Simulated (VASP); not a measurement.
# AlCo (Pm-3m) in VASP: relaxation of cell and atoms with PBE+D3(BJ)

Aim: the relaxation of cell and atoms of AlCo with PBE+D3(BJ).

Program: VASP 6.6.1. These are calculated values, not measurements. Logs are shortened: lines on timing, memory, paths and dates and some standing lists are left out, and cuts for length are marked.

### Step 1. The cell of the first run

It takes space group Pm-3m (No. 221, cubic). Conventional cell: a = 2.820 Å, b = 2.820 Å, c = 2.820 Å, α = 90.00°, β = 90.00°, γ = 90.00°. Within 3.2 Å of Co (site symmetry m-3m) lie 8 Al at 2.44 Å and 6 Co at 2.82 Å. Al (site symmetry m-3m) has 8 Co at 2.44 Å and 6 Al at 2.82 Å within 3.2 Å.

### Step 2. Relaxation of cell and atoms, PBE+D3(BJ)

The input, INCAR:

```
  PREC = Accurate
  ENCUT = 600
  EDIFF = 1E-7
  ISMEAR = 0
  SIGMA = 0.1
  LREAL = F
  LASPH = T
  NELM = 120
  ALGO = Normal
  ISIF = 3
  LWAVE = F
  LCHARG = F
  GGA = PE
  IVDW = 12
  IBRION = 2
  NSW = 100
  EDIFFG = -0.002
  GGA_COMPAT = F
  NELMIN = 4
```

The input, KPOINTS:

```
Automatic mesh
0
Gamma
  14 14 14
```

The input, POSCAR:

```
AlCo
1.0
    2.8200000000      0.0000000000      0.0000000000
    0.0000000000      2.8200000000      0.0000000000
    0.0000000000      0.0000000000      2.8200000000
Co Al
1 1
Direct
    0.0000000000      0.0000000000      0.0000000000
    0.5000000000      0.5000000000      0.5000000000
```

Potentials or basis: VASP PAW PBE potentials, release 64 (Co, Al).

Started as:

```bash
$ cat potpaw_PBE.64/Co/POTCAR potpaw_PBE.64/Al/POTCAR > POTCAR
$ mpirun -np 1 vasp_std > vasp.out
```

OUTCAR:

```text
PREC = Accurate
   ENCUT = 600
   EDIFF = 1E-7
   ISMEAR = 0
   LREAL = F
   LASPH = T
   NELM = 120
   ISIF = 3
   GGA = PE
   IVDW = 12
   IBRION = 2
   NSW = 100
   EDIFFG = -0.002
   NELMIN = 4
 IVDW          = 12

 ion  position               nearest neighbor table
   1  0.000  0.000  0.000-   2 2.44   2 2.44   2 2.44   2 2.44   2 2.44   2 2.44   2 2.44   2 2.44

   2  0.500  0.500  0.500-   1 2.44   1 2.44   1 2.44   1 2.44   1 2.44   1 2.44   1 2.44   1 2.44

  LATTYP: Found a simple cubic cell.
 ALAT       =     2.8200000000

  Lattice vectors:

 A1 = (   2.8200000000,   0.0000000000,   0.0000000000)
 A2 = (   0.0000000000,   2.8200000000,   0.0000000000)
 A3 = (   0.0000000000,   0.0000000000,   2.8200000000)

Analysis of symmetry for initial positions (statically):
=====================================================================
 Subroutine PRICEL returns:
 Original cell was already a primitive cell.

 Routine SETGRP: Setting up the symmetry group for a
 simple cubic supercell.

 Subroutine GETGRP returns: Found 48 space group operations
 (whereof 48 operations were pure point group operations)
 out of a pool of 48 trial point group operations.

The static configuration has the point symmetry O_h .

Analysis of symmetry for dynamics (positions and initial velocities):
=====================================================================
 Subroutine PRICEL returns:
 Original cell was already a primitive cell.

 Routine SETGRP: Setting up the symmetry group for a
 simple cubic supercell.

 Subroutine GETGRP returns: Found 48 space group operations
 (whereof 48 operations were pure point group operations)
 out of a pool of 48 trial point group operations.

The dynamic configuration has the point symmetry O_h .

 Subroutine INISYM returns: Found 48 space group operations
 (whereof 48 operations are pure point group operations),
 and found     1 'primitive' translations

----------------------------------------------------------------------------------------

                                     Primitive cell

  volume of cell :      22.4258

  direct lattice vectors                    reciprocal lattice vectors
     2.820000000  0.000000000  0.000000000     0.354609929  0.000000000  0.000000000
     0.000000000  2.820000000  0.000000000     0.000000000  0.354609929  0.000000000
     0.000000000  0.000000000  2.820000000     0.000000000  0.000000000  0.354609929

  length of vectors
     2.820000000  2.820000000  2.820000000     0.354609929  0.354609929  0.354609929

  position of ions in fractional coordinates (direct lattice)
     0.000000000  0.000000000  0.000000000
     0.500000000  0.500000000  0.500000000

  ion indices of the primitive-cell ions
   primitive index   ion index
                 1           1
                 2           2

----------------------------------------------------------------------------------------

 KPOINTS: Automatic mesh

Automatic generation of k-mesh.
 Grid dimensions read from file:
 generate k-points for:   14   14   14

 Generating k-lattice:

  Cartesian coordinates                     Fractional coordinates (reciprocal lattice)
     0.025329281  0.000000000  0.000000000     0.071428571  0.000000000  0.000000000
     0.000000000  0.025329281  0.000000000     0.000000000  0.071428571  0.000000000
     0.000000000  0.000000000  0.025329281     0.000000000  0.000000000  0.071428571

  Length of vectors
     0.025329281  0.025329281  0.025329281

  Shift w.r.t. Gamma in fractional coordinates (k-lattice)
     0.000000000  0.000000000  0.000000000

 Subroutine IBZKPT returns following result:
 ===========================================

 Found    120 irreducible k-points:

 Following reciprocal coordinates:
            Coordinates               Weight
  0.000000  0.000000  0.000000      1.000000
  0.071429  0.000000  0.000000      6.000000
  0.142857  0.000000  0.000000      6.000000
  0.214286  0.000000  0.000000      6.000000
  0.285714  0.000000  0.000000      6.000000
  0.357143  0.000000  0.000000      6.000000
[... 16 lines left out ...]
  0.285714  0.214286  0.000000     24.000000
  0.357143  0.214286  0.000000     24.000000
 [... further k-points ...]
   k-points           NKPTS =    120   k-points in BZ     NKDIM =    120   number of bands    NBANDS=     10
   number of dos      NEDOS =    301   number of ions     NIONS =      2
   total plane-waves  NPLWV =  13824
   dimension x,y,z NGX =    24 NGY =   24 NGZ =   24
   dimension x,y,z NGXF=    48 NGYF=   48 NGZF=   48
   ions per type =               1   1
   NGX,Y,Z   is equivalent  to a cutoff of  14.15, 14.15, 14.15 a.u.
   NGXF,Y,Z  is equivalent  to a cutoff of  28.30, 28.30, 28.30 a.u.
 SYSTEM =  unknown system
   PREC   = accura    normal or accurate (medium, high low for compatibility)
   ISTART =      0    job   : 0-new  1-cont  2-samecut
   ICHARG =      2    charge: 1-file 2-atom 10-const
   ISPIN  =      1    spin polarized calculation?
   LNONCOLLINEAR =      F non collinear calculations
   LSORBIT =      F    spin-orbit coupling
   LASPH  =      T    aspherical Exc in radial PAW
   ENCUT  =  600.0 eV  44.10 Ry    6.64 a.u.   5.63  5.63  5.63*2*pi/ulx,y,z
   NELM   =    120;   NELMIN=  4; NELMDL= -5     # of ELM steps
   EDIFF  = 0.1E-06   stopping-criterion for ELM
   LREAL  =      F    real-space projection
   EDIFFG = -.2E-02   stopping-criterion for IOM
   NSW    =    100    number of steps for IOM
   IBRION =      2    ionic relax: 0-MD 1-quasi-New 2-CG
   NFREE  =      1    steps in history (QN), initial steepest desc. (CG)
   ISIF   =      3    stress and relaxation
   ISYM   =      2    0-nonsym 1-usesym 2-fastsym
   POTIM  = 0.5000    time-step for ionic-motion
   TEBEG  =    0.0;   TEEND  =   0.0 temperature during run
   PSTRESS=    0.0 pullay stress
   NELECT =      12.0000    total number of electrons
   NUPDOWN=      -1.0000    fix difference up-down
   EMIN   =  10.00;   EMAX   =-10.00  energy-range for DOS
   EFERMI =   0.00;   METHOD = LEGACY
   ISMEAR =     0;   SIGMA  =   0.10  broadening in eV -4-tet -1-fermi 0-gaus
   EFERMI_NEDOS =   21; number of points for ismear=-14 and -15
   IALGO  =     38    algorithm
   IMIX   =      4    mixing-type and parameters
     AMIX     =   0.40;   BMIX     =  1.00
     AMIX_MAG =   1.60;   BMIX_MAG =  1.00
  volume/ion in A,a.u.               =      11.21        75.67
  Fermi-wavevector in a.u.,A,eV,Ry     =   1.329085  2.511607 24.034247  1.766467
  Thomas-Fermi vector in A             =   2.458274
   LORBIT       =      0    0 simple, 1 ext, 2 COOP (PROOUT), +10 PAW based schemes
   GGA     = PE    functional components
   LHFCALC =     F    Hartree Fock is set to
   AEXX    =    0.0000 exact exchange contribution
   IVDW    =    12    specifies the selected vdW correction
   LEPSILON=     F    determine dielectric tensor
   LRPA    =     F    only Hartree local field effects (RPA)
 conjugate gradient relaxation of ions
 non-spin polarized calculation
 Gauss-broadening in eV      SIGMA  =   0.10
  energy-cutoff  :      600.00
  volume of cell :       22.43
 maximum number of plane-waves:       768
 NGX is ok and might be reduce to    24

--------------------------------------- Ionic step        1  -------------------------------------------

 number of electron      11.9999996 magnetization

 Free energy of the ion-electron system (eV)
  ---------------------------------------------------
  ext. energy  EPLUGINS =         0.00000000
  ---------------------------------------------------
  free energy    TOTEN  =       -11.97622883 eV

  energy without entropy =      -11.97287797  energy(sigma->0) =      -11.97455340

------------------------ aborting loop because EDIFF is reached ----------------------------------------

 Edisp (eV)   -0.89780

 E8    (eV) :    -0.3991

  FORCE on cell =-STRESS in cart. coord.  units (eV):
  Direction    XX          YY          ZZ          XY          YZ          ZX
  --------------------------------------------------------------------------------------
  -------------------------------------------------------------------------------------
  Total      -0.03850    -0.03850    -0.03850    -0.00000    -0.00000     0.00000
  in kB      -2.75034    -2.75034    -2.75034    -0.00000    -0.00000     0.00000
  external pressure =       -2.75 kB  Pullay stress =        0.00 kB
[... 61 lines left out ...]
  energy  without entropy=      -12.8707085134  energy(sigma->0) =      -12.87237643

--------------------------------------- Ionic step        3  -------------------------------------------

 number of electron      11.9999996 magnetization

 Free energy of the ion-electron system (eV)
  ---------------------------------------------------
  ext. energy  EPLUGINS =         0.00000000
  ---------------------------------------------------
  free energy    TOTEN  =       -11.97474578 eV

  energy without entropy =      -11.97140372  energy(sigma->0) =      -11.97307475

 E-fermi :  11.0471     XC(G=0): -12.4283

 val. band max:       11.0425469515   @ k =   0.5000   0.3571   0.0714
 cond. band min:      11.1030934168   @ k =   0.5000   0.3571   0.2857
 fundamental gap:      0.0605464653
 Fermi energy:        11.0471194401

 k-point     1 :       0.0000    0.0000    0.0000
  band No.  band energies     occupation
      1      -0.2738      2.00000
      2       7.9170      2.00000
      3       7.9170      2.00000
      4      10.1466      2.00000
      5      10.1466      2.00000
      6      10.1466      2.00000
      7      17.1655      0.00000
      8      17.1655      0.00000
      9      17.1655      0.00000
     10      19.9017      0.00000
[... 287 lines left out ...]
 k-point    24 :       0.3571    0.2143    0.0000
  band No.  band energies     occupation
      1       2.8910      2.00000
      2       6.8437      2.00000
      3       8.3959      2.00000
      4       9.1015      2.00000
      5       9.4569      2.00000
      6       9.8932      2.00000
      7      11.7289      0.00000
      8      15.6443      0.00000
      9      19.5852      0.00000
     10      21.0992      0.00000

 [... further k-points ...]

------------------------ aborting loop because EDIFF is reached ----------------------------------------

 Edisp (eV)   -0.89932

 E8    (eV) :    -0.3998

  FORCE on cell =-STRESS in cart. coord.  units (eV):
  Direction    XX          YY          ZZ          XY          YZ          ZX
  --------------------------------------------------------------------------------------
  -------------------------------------------------------------------------------------
  Total       0.00285     0.00285     0.00285     0.00000     0.00000    -0.00000
  in kB       0.20402     0.20402     0.20402     0.00000     0.00000    -0.00000
  external pressure =        0.20 kB  Pullay stress =        0.00 kB
[... 17 lines left out ...]
  FREE ENERGIE OF THE ION-ELECTRON SYSTEM (eV)
  ---------------------------------------------------
  free  energy   TOTEN  =       -12.8740647119 eV

  energy  without entropy=      -12.8707226505  energy(sigma->0) =      -12.87239368

 reached required accuracy - stopping structural energy minimisation
```

It used 33 s of CPU time on 1 thread of Intel Xeon 8481C (shared host).

Results:

| Property | Result |
| --- | --- |
| Free energy | -12.8741 eV |
| Relaxed volume | 11.19 Å³/atom |
| Relaxed cell | a = 2.818 Å, b = 2.818 Å, c = 2.818 Å, α = 90.00°, β = 90.00°, γ = 90.00° |
| Space group after relaxing (to 0.1 Å) | Pm-3m (No. 221) |
| Energy gained by relaxing | 0.0 meV/atom |
| Ionic steps | 3 |
| Pressure after relaxing | 0.0 GPa |
| Band gap on the k mesh | zero (bands 6 and 7 overlap by 2.64 eV) |
| Dispersion energy per atom | -0.450 eV |

Final structure:
```
Co Al
1.0
     2.81847    0.00000    0.00000
     0.00000    2.81847    0.00000
     0.00000    0.00000    2.81847
Co Al
1 1
Direct
  0.00000 0.00000 0.00000
  0.50000 0.50000 0.50000
```

Caveat: the run has no spin polarisation.

The gap in the log of VASP goes by the Fermi energy; the results here count the filled bands.